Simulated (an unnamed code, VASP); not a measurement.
Two plane-wave programs on Ti

```
Ti
1.0
     2.93020    0.00000    0.00000
    -1.46510    2.53763    0.00000
     0.00000    0.00000    4.64859
Ti
2
Cartesian
  1.4651 0.8459 3.4864
  0.0000 1.6918 1.1621
```

Alike in both runs: task single point; functional r2SCAN50; k mesh 5 × 5 × 3; occupations fermi-dirac, width 0.05 eV; no spin polarisation.

```csv
,VASP,unnamed code
version,VASP 6.6.1,unnamed code
potentials or method,"VASP PAW PBE potentials, release 64 (Ti_sv)",unnamed-code PAW
plane-wave cutoff (eV),520,500
valence electrons in the cell,24,24
```

```csv
,VASP,unnamed code,unnamed code less VASP
gap on the k mesh at the Fermi level (eV),none,none,-
pressure (GPa),-3.2,-2.5,+0.67
"traceless stress, the component that is largest in VASP (GPa)",-1.23,-3.48,-2.251
```

VASP's potentials were made for PBE, not for r2SCAN50. A gap of «none» marks a metal or a gap that the smearing closes.

The k mesh is coarse, so the values compare programs but aren't converged.

Cost of the runs:

- unnamed code: 35 s of wall time on 2 threads of an Arm Neoverse V2, started by `dft run input.yaml --threads 2 --pin off --max-ram 5632MiB --backend cpu --events-out ev --progress --plain --runs-dir out`.

Each run was timed once on a shared host, so it is rough. A time includes anything else that the run computed. The unnamed code was a development build.
